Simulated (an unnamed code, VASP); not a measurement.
**Two plane-wave programs on Ca3SiS**

```
CELL_PARAMETERS angstrom
5.11428 0.00000 0.00000
0.00000 5.11428 0.00000
0.00000 0.00000 5.11428
ATOMIC_POSITIONS crystal
Ca 0.00000 0.50000 0.50000
Ca 0.50000 0.00000 0.50000
Ca 0.50000 0.50000 0.00000
Si 0.50000 0.50000 0.50000
S 0.00000 0.00000 0.00000
```

Alike in both runs: task relaxation of cell and atoms; functional PBE; k mesh 4 × 4 × 4; occupations gaussian, width 0.1 eV; no spin polarisation.

|  | VASP | unnamed code |
| --- | --- | --- |
| version | VASP 6.6.1 | unnamed code |
| potentials or method | VASP PAW PBE potentials, release 64 (Ca_sv, Si, S), cutoff 500 eV | scalar-relativistic, plane waves, PAW |
| valence electrons in the cell | 40 | 40 |

The unnamed code gave:

* gap on the k mesh at the Fermi level, each at its own relaxed structure (eV): none
* relaxed volume (Å³/atom): 33.37
* relaxed cell length with the largest relative difference (Å): 5.505

**Question.** What did VASP give for the same quantities?

**Answer.** gap on the k mesh at the Fermi level, each at its own relaxed structure (eV): none; relaxed volume (Å³/atom): 33.48; relaxed cell length with the largest relative difference (Å): 5.512.

A gap of «none» marks a metal or a gap that the smearing closes.

Noted on VASP's run: the volume moved by over 15 %.

Run times:

|  | VASP | unnamed code |
| --- | --- | --- |
| wall time | not given | 8.8 s |
| run on | 1 core | 1 thread |
| processor | Intel Xeon 8259CL | Intel Xeon Platinum 8375C (Ice Lake) |
| launch command | `mpirun -np 1 vasp_std > vasp.out` | `dft run input.yaml --threads 1 --pin off --max-ram 2560MiB --backend cpu --events-out ev --progress --plain --runs-dir out` |

Each run was timed once on a shared host, so it is rough. The unnamed code's time covers its whole relaxation, of 5 steps. The unnamed code was a development build. These times show the scale of the cost.
